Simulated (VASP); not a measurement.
Set up this calculation in VASP 6.6.1, as the native input.

* Task: electric field gradients
* Functional: PBE
* Potentials or basis: VASP PAW PBE potentials, release 64 (Cd)
* Cutoff: 400 eV
* k mesh: 14 × 14 × 7
* Occupations: fermi-dirac, width 0.05 eV
* Spin: no spin polarisation
* Dipole correction: no
* Further INCAR settings: ALGO = Normal; EDIFF = 1e-08; NBANDS = 19

The structure of Cd lies in POSCAR:

```
Cd
1.0
    2.9788725081      0.0000000000      0.0000000000
   -1.4894362540      2.5797792666      0.0000000000
    0.0000000000      0.0000000000      5.6738265000
Cd
2
Direct
    0.3333333333      0.6666666667      0.2500000000
    0.6666666667      0.3333333333      0.7500000000
```

This cell differs from its parent crystal: zz strain of +1 %.

The input as run:

INCAR

```
PREC = Accurate ; ENCUT = 400
EDIFF = 1E-8 ; ISMEAR = -1
SIGMA = 0.05 ; LREAL = False
LASPH = True ; NELM = 120
ALGO = Normal ; ISIF = 2
LWAVE = False ; LCHARG = False
GGA = PE ; LEFG = True
NBANDS = 19 ; GGA_COMPAT = False
```

KPOINTS

```
Automatic mesh
0
Gamma
  14 14 7
```

Potentials or basis: VASP PAW PBE potentials, release 64 (Cd).

Run with:

```bash
$ cat potpaw_PBE.64/Cd/POTCAR > POTCAR
$ mpirun -np 1 vasp_std > vasp.out
```

It gave:

The pressure is 2.0 GPa and the band gap on the k mesh is zero (bands 12 and 13 overlap by 4.38 eV). The largest electric field gradient by atom is Cd +87.0 V/Å².

Caveat: the cell differs from its parent crystal (zz strain of +1 %); without QUAD_EFG the Cq values of the log hold for a quadrupole moment of 1 mb, not for the nuclei.

Wall time 54 s on 1 thread of Intel(R) Xeon(R) Platinum 8259CL CPU @ 2.50GHz (Skylake/Cascade Lake), with other jobs on the host, peak memory 0.17 GiB.
